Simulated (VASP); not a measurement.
# NaAl (C2/m) in VASP: single point with PBE

Aim: the single point of NaAl with PBE.

All numbers are computed with VASP 6.6.1; they aren't measurements. Logs are shortened: lines on timing, memory, paths and dates and some standing lists are left out, and cuts for length are marked.

## 1. The cell of the first run

The structure is monoclinic, space group C2/m (No. 12). Conventional cell: a = 5.198 Å, b = 3.100 Å, c = 11.049 Å, α = 90.00°, β = 90.19°, γ = 90.00°. Within 4.0 Å of Na (site symmetry 2/m) lie 6 Na at 3.03 to 3.10 Å and 6 Al at 3.27 to 3.28 Å. Within 4.0 Å of Na (site symmetry 2/m) lie 6 Na at 3.03 to 3.10 Å and 6 Al at 3.27 to 3.29 Å. Within 4.0 Å of Al (site symmetry m) lie 6 Al at 3.03 to 3.10 Å and 6 Na at 3.27 to 3.29 Å.

## 2. Single point, PBE

INCAR reads:

```
SYSTEM = NaAl
PREC = Accurate
ENCUT = 500
EDIFF = 1E-6
ISMEAR = 0
SIGMA = 0.1
LREAL = .False.
LASPH = .True.
NELM = 120
ALGO = Normal
ISIF = 2
LWAVE = .False.
LCHARG = .True.
GGA = PE
LELF = .True.
LVHAR = .True.
NBANDS = 18
GGA_COMPAT = .False.
```

KPOINTS reads:

```
regular mesh
0
Gamma
  6 6 2
  0 0 0
```

POSCAR reads:

```
NaAl
1.0
    2.5990847805     -1.5497909584      0.0000000000
    2.5990847805      1.5497909584      0.0000000000
   -0.0359134112      0.0000000000     11.0493434246
Na Al
2 2
Direct
    0.0000000000      0.0000000000      0.5000000000
    0.0000000000      0.0000000000      0.0000000000
    0.3434470827      0.3434470827      0.7499223248
    0.6565529173      0.6565529173      0.2500776752
```

Potentials or basis: VASP PAW PBE potentials, release 64 (Na_pv, Al).

Launch:

```
$ cat potpaw_PBE.64/Na_pv/POTCAR potpaw_PBE.64/Al/POTCAR > POTCAR
$ mpirun -np 1 vasp_std > vasp.out
```

OUTCAR:

```text
SYSTEM = NaAl
   PREC = Accurate
   ENCUT = 500
   EDIFF = 1E-6
   ISMEAR = 0
   LREAL = .False.
   LASPH = .True.
   NELM = 120
   ISIF = 2
   GGA = PE

 ion  position               nearest neighbor table
   1  0.000  0.000  0.500-
   2  0.000  0.000  0.000-
   3  0.343  0.343  0.750-
   4  0.657  0.657  0.250-

  LATTYP: Found a base centered monoclinic cell.
 ALAT       =     5.1981695610
 B/A-ratio  =     0.5962833417
 C/A-ratio  =     2.1256331982
 COS(beta)  =    -0.0032502584

  Lattice vectors:

 A1 = (   2.5990847805,  -1.5497909584,   0.0000000000)
 A2 = (   2.5990847805,   1.5497909584,   0.0000000000)
 A3 = (  -0.0359134112,   0.0000000000,  11.0493434246)

Analysis of symmetry for initial positions (statically):
=====================================================================
 Subroutine PRICEL returns:
 Original cell was already a primitive cell.

 Routine SETGRP: Setting up the symmetry group for a
 base centered monoclinic supercell.

 Subroutine GETGRP returns: Found  4 space group operations
 (whereof  4 operations were pure point group operations)
 out of a pool of  4 trial point group operations.

The static configuration has the point symmetry C_2h.

Analysis of symmetry for dynamics (positions and initial velocities):
=====================================================================
 Subroutine PRICEL returns:
 Original cell was already a primitive cell.

 Routine SETGRP: Setting up the symmetry group for a
 base centered monoclinic supercell.

 Subroutine GETGRP returns: Found  4 space group operations
 (whereof  4 operations were pure point group operations)
 out of a pool of  4 trial point group operations.

The dynamic configuration has the point symmetry C_2h.

 Subroutine INISYM returns: Found  4 space group operations
 (whereof  4 operations are pure point group operations),
 and found     1 'primitive' translations

----------------------------------------------------------------------------------------

                                     Primitive cell

  volume of cell :      89.0144

  direct lattice vectors                    reciprocal lattice vectors
     2.599084781 -1.549790958  0.000000000     0.192375410 -0.322624156  0.000625273
     2.599084781  1.549790958  0.000000000     0.192375410  0.322624156  0.000625273
    -0.035913411  0.000000000 11.049343425     0.000000000  0.000000000  0.090503115

  length of vectors
     3.026069020  3.026069020 11.049401789     0.375626191  0.375626191  0.090503115

  position of ions in fractional coordinates (direct lattice)
     0.000000000  0.000000000  0.500000000
     0.000000000  0.000000000  0.000000000
     0.343447083  0.343447083  0.749922325
     0.656552917  0.656552917  0.250077675

  ion indices of the primitive-cell ions
   primitive index   ion index
                 1           1
                 2           2
                 3           3
                 4           4

----------------------------------------------------------------------------------------

 KPOINTS: regular mesh

Automatic generation of k-mesh.
 Grid dimensions read from file:
 generate k-points for:    6    6    2

 Generating k-lattice:

  Cartesian coordinates                     Fractional coordinates (reciprocal lattice)
     0.032062568 -0.053770693  0.000104212     0.166666667  0.000000000  0.000000000
     0.032062568  0.053770693  0.000104212     0.000000000  0.166666667  0.000000000
     0.000000000  0.000000000  0.045251558     0.000000000  0.000000000  0.500000000

  Length of vectors
     0.062604365  0.062604365  0.045251558

  Shift w.r.t. Gamma in fractional coordinates (k-lattice)
     0.000000000  0.000000000  0.000000000

 Subroutine IBZKPT returns following result:
 ===========================================

 Found     26 irreducible k-points:

 Following reciprocal coordinates:
            Coordinates               Weight
  0.000000  0.000000  0.000000      1.000000
  0.166667 -0.000000  0.000000      4.000000
  0.333333 -0.000000  0.000000      4.000000
  0.500000  0.000000  0.000000      2.000000
  0.166667  0.166667  0.000000      2.000000
  0.333333  0.166667  0.000000      4.000000
[... 16 lines left out ...]
  0.333333  0.333333  0.500000      2.000000
  0.500000  0.333333  0.500000      4.000000
 [... further k-points ...]
   k-points           NKPTS =     26   k-points in BZ     NKDIM =     26   number of bands    NBANDS=     18
   number of dos      NEDOS =    301   number of ions     NIONS =      4
   total plane-waves  NPLWV =  48384
   dimension x,y,z NGX =    24 NGY =   24 NGZ =   84
   dimension x,y,z NGXF=    48 NGYF=   48 NGZF=  168
   ions per type =               2   2
   NGX,Y,Z   is equivalent  to a cutoff of  13.19, 13.19, 12.64 a.u.
   NGXF,Y,Z  is equivalent  to a cutoff of  26.37, 26.37, 25.28 a.u.
 SYSTEM =  NaAl
   PREC   = accura    normal or accurate (medium, high low for compatibility)
   ISTART =      0    job   : 0-new  1-cont  2-samecut
   ICHARG =      2    charge: 1-file 2-atom 10-const
   ISPIN  =      1    spin polarized calculation?
   LNONCOLLINEAR =      F non collinear calculations
   LSORBIT =      F    spin-orbit coupling
   LASPH  =      T    aspherical Exc in radial PAW
   ENCUT  =  500.0 eV  36.75 Ry    6.06 a.u.   5.52  5.52 20.15*2*pi/ulx,y,z
   NELM   =    120;   NELMIN=  2; NELMDL= -5     # of ELM steps
   EDIFF  = 0.1E-05   stopping-criterion for ELM
   LREAL  =      F    real-space projection
   EDIFFG = 0.1E-04   stopping-criterion for IOM
   NSW    =      0    number of steps for IOM
   IBRION =     -1    ionic relax: 0-MD 1-quasi-New 2-CG
   NFREE  =      0    steps in history (QN), initial steepest desc. (CG)
   ISIF   =      2    stress and relaxation
   ISYM   =      2    0-nonsym 1-usesym 2-fastsym
   POTIM  = 0.5000    time-step for ionic-motion
   TEBEG  =    0.0;   TEEND  =   0.0 temperature during run
   PSTRESS=    0.0 pullay stress
   NELECT =      20.0000    total number of electrons
   NUPDOWN=      -1.0000    fix difference up-down
   EMIN   =  10.00;   EMAX   =-10.00  energy-range for DOS
   EFERMI =   0.00;   METHOD = LEGACY
   ISMEAR =     0;   SIGMA  =   0.10  broadening in eV -4-tet -1-fermi 0-gaus
   EFERMI_NEDOS =   21; number of points for ismear=-14 and -15
   IALGO  =     38    algorithm
   IMIX   =      4    mixing-type and parameters
     AMIX     =   0.40;   BMIX     =  1.00
     AMIX_MAG =   1.60;   BMIX_MAG =  1.00
  volume/ion in A,a.u.               =      22.25       150.17
  Fermi-wavevector in a.u.,A,eV,Ry     =   0.995248  1.880747 13.476834  0.990519
  Thomas-Fermi vector in A             =   2.127255
   LORBIT       =      0    0 simple, 1 ext, 2 COOP (PROOUT), +10 PAW based schemes
   GGA     = PE    functional components
   LHFCALC =     F    Hartree Fock is set to
   AEXX    =    0.0000 exact exchange contribution
   IVDW    =     0    specifies the selected vdW correction
   LEPSILON=     F    determine dielectric tensor
   LRPA    =     F    only Hartree local field effects (RPA)
 non-spin polarized calculation
 Gauss-broadening in eV      SIGMA  =   0.10
  energy-cutoff  :      500.00
  volume of cell :       89.01
 maximum number of plane-waves:      2291
 NGX is ok and might be reduce to    24
   NGX = 11   NGY = 11   NGZ = 41

 number of electron      19.9999995 magnetization

 Free energy of the ion-electron system (eV)
  ---------------------------------------------------
  ext. energy  EPLUGINS =         0.00000000
  ---------------------------------------------------
  free energy    TOTEN  =        -8.94176776 eV

  energy without entropy =       -8.92380574  energy(sigma->0) =       -8.93278675

 E-fermi :   3.4552     XC(G=0):  -8.5629

 val. band max:        3.4539805220   @ k =  -0.3333   0.1667  -0.0000
 cond. band min:       3.4850612016   @ k =   0.5000   0.1667   0.0000
 fundamental gap:      0.0310806796
 Fermi energy:         3.4552437982

 k-point     1 :       0.0000    0.0000    0.0000
  band No.  band energies     occupation
      1     -21.1464      2.00000
      2     -21.1443      2.00000
      3     -21.1340      2.00000
      4     -21.1336      2.00000
      5     -21.1319      2.00000
      6     -21.1314      2.00000
[... 10 lines left out ...]
     17      14.5694      0.00000
     18      14.6990      0.00000

 k-point     2 :       0.1667   -0.0000    0.0000
  band No.  band energies     occupation
      1     -21.1823      2.00000
      2     -21.1802      2.00000
      3     -21.1436      2.00000
      4     -21.1414      2.00000
      5     -21.1381      2.00000
      6     -21.1361      2.00000
[... 10 lines left out ...]
     17      12.5723      0.00000
     18      13.1995      0.00000

 k-point     3 :       0.3333   -0.0000    0.0000
  band No.  band energies     occupation
      1     -21.2775      2.00000
      2     -21.2754      2.00000
      3     -21.1630      2.00000
      4     -21.1608      2.00000
      5     -21.1218      2.00000
      6     -21.1198      2.00000
[... 10 lines left out ...]
     17      10.4405      0.00000
     18      11.0495      0.00000

 k-point     4 :       0.5000    0.0000    0.0000
  band No.  band energies     occupation
      1     -21.3243      2.00000
      2     -21.3222      2.00000
      3     -21.1727      2.00000
      4     -21.1705      2.00000
      5     -21.1137      2.00000
      6     -21.1117      2.00000
[... 375 lines left out ...]
      4     -21.1717      2.00000
      5     -21.1263      2.00000
      6     -21.1244      2.00000
[... 10 lines left out ...]
     17      11.2393      0.00000
     18      11.2508      0.00000

 k-point    23 :       0.3333    0.3333    0.5000
  band No.  band energies     occupation
      1     -21.2861      2.00000
      2     -21.2839      2.00000
      3     -21.1711      2.00000
      4     -21.1691      2.00000
      5     -21.1192      2.00000
      6     -21.1173      2.00000
[... 10 lines left out ...]
     17      10.3811      0.00000
     18      10.3817      0.00000

 k-point    24 :       0.5000    0.3333    0.5000
  band No.  band energies     occupation
      1     -21.3102      2.00000
      2     -21.3081      2.00000
      3     -21.2037      2.00000
      4     -21.2016      2.00000
      5     -21.1111      2.00000
      6     -21.1091      2.00000
[... 10 lines left out ...]
     17       8.7505      0.00000
     18       8.7965      0.00000

 [... further k-points ...]

------------------------ aborting loop because EDIFF is reached ----------------------------------------

  FORCE on cell =-STRESS in cart. coord.  units (eV):
  Direction    XX          YY          ZZ          XY          YZ          ZX
  --------------------------------------------------------------------------------------
  -------------------------------------------------------------------------------------
  Total       -0.7376553      2.3175337     -0.2515488      0.0000000      0.0000000      0.0187297
  in kB      -13.2771236     41.7134970     -4.5276493      0.0000000      0.0000000      0.3371183
  external PRESSURE =       7.9695747 kB  Pullay stress =       0.0000000 kB

 VOLUME and BASIS-vectors are now :
 -----------------------------------------------------------------------------
  energy-cutoff  :      500.00
  volume of cell :       89.01
      direct lattice vectors                 reciprocal lattice vectors
     2.599084781 -1.549790958  0.000000000     0.192375410 -0.322624156  0.000625273
     2.599084781  1.549790958  0.000000000     0.192375410  0.322624156  0.000625273
    -0.035913411  0.000000000 11.049343425     0.000000000  0.000000000  0.090503115

 POSITION                                       TOTAL-FORCE (eV/Angst)
 -----------------------------------------------------------------------------------
     -0.01796      0.00000      5.52467        -0.000000      0.000000      0.000000
      0.00000      0.00000      0.00000        -0.000000     -0.000000      0.000000
      1.75836      0.00000      8.28615         0.011614      0.000000      0.001883
      3.40389      0.00000      2.76319        -0.011614      0.000000     -0.001883
 -----------------------------------------------------------------------------------
    total drift:                               -0.000000     -0.000000      0.000000

  FREE ENERGIE OF THE ION-ELECTRON SYSTEM (eV)
  ---------------------------------------------------
  free  energy   TOTEN  =        -8.9417677572 eV

  energy  without entropy=       -8.9238057440  energy(sigma->0) =       -8.93278675
```

Wall time 43 s (1 thread of Intel Xeon 8259CL, shared host); peak memory 0.21 GiB.

What came out:

| Property | Result |
| --- | --- |
| Free energy | -8.9418 eV |
| Pressure | 0.8 GPa |
| Largest force | 0.012 eV/Å |
| Band gap on the k mesh | zero (bands 10 and 11 overlap by 0.96 eV) |

Forces on the atoms (eV/Å):
```
Na   0.000  0.000  0.000
Na   0.000  0.000  0.000
Al   0.012  0.000  0.002
Al  -0.012  0.000 -0.002
```

Stress tensor (GPa, compression positive):
```
-1.33  0.00  0.03
 0.00  4.17  0.00
 0.03  0.00 -0.45
```

Caveat: the k points lie up to 0.39 Å⁻¹ apart, too coarse for converged energies and pressures of a metal.

The gap in the log of VASP goes by the Fermi energy; the results here count the filled bands.